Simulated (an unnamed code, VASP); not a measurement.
In2TeBr4 in VASP and in the unnamed code

```
CELL_PARAMETERS angstrom
7.19726 0.00000 0.00000
-3.59863 6.23301 0.00000
0.00000 0.00000 6.94310
ATOMIC_POSITIONS crystal
In 0.33333 0.66667 0.14585
In 0.66667 0.33333 0.14585
Te 0.00000 0.00000 0.82120
Br 0.00000 0.00000 0.46440
Br 0.50000 0.00000 0.84726
Br 0.00000 0.50000 0.84726
Br 0.50000 0.50000 0.84726
```

Alike in both runs: functional PBE; k mesh 2 × 2 × 2; occupations gaussian, width 0.15 eV; no spin polarisation.

The unnamed code relaxed the structure, and its values are those at the end. VASP's run is a single point on that final structure, the one shown.

```csv
,VASP,unnamed code
version,VASP 6.6.1,unnamed code
potentials or method,"VASP PAW PBE potentials, release 64 (In_d, Te, Br)","scalar-relativistic, plane waves, PAW"
plane-wave cutoff (eV),500,420
valence electrons in the cell,60,70
```

```csv
,VASP,unnamed code,unnamed code less VASP
gap on the k mesh at the Fermi level (eV),none,none,-
pressure (GPa),0.1,0.1,0.00
rms of the force components (eV/Å),0.015,0.018,+0.0034
```

A gap of «none» marks a metal or a gap that the smearing closes. The functional is the same, so the differences come from potentials, cutoffs and numerics. VASP's potentials hold 60 valence electrons a cell and the unnamed code's 70, so a difference there can come from the potentials and not from the codes.

The k mesh is coarse, so the values compare programs but aren't converged. Spin-orbit coupling is off throughout.

Run times:

|  | VASP | unnamed code |
| --- | --- | --- |
| wall time | not given | 144 s |
| run on | 1 core | 1 thread |
| processor | Intel Xeon 8259CL | AMD EPYC (Zen 3) |
| launch command | `mpirun -np 1 vasp_std > vasp.out` | `dft run input.yaml --threads 1 --pin off --max-ram 2560MiB --backend cpu --events-out ev --progress --plain --runs-dir out` |

Each time is that of a single run on a shared host, so it is rough. The unnamed code's time covers its whole relaxation, of 11 steps. The unnamed code was a development build. These times show the scale of the cost.
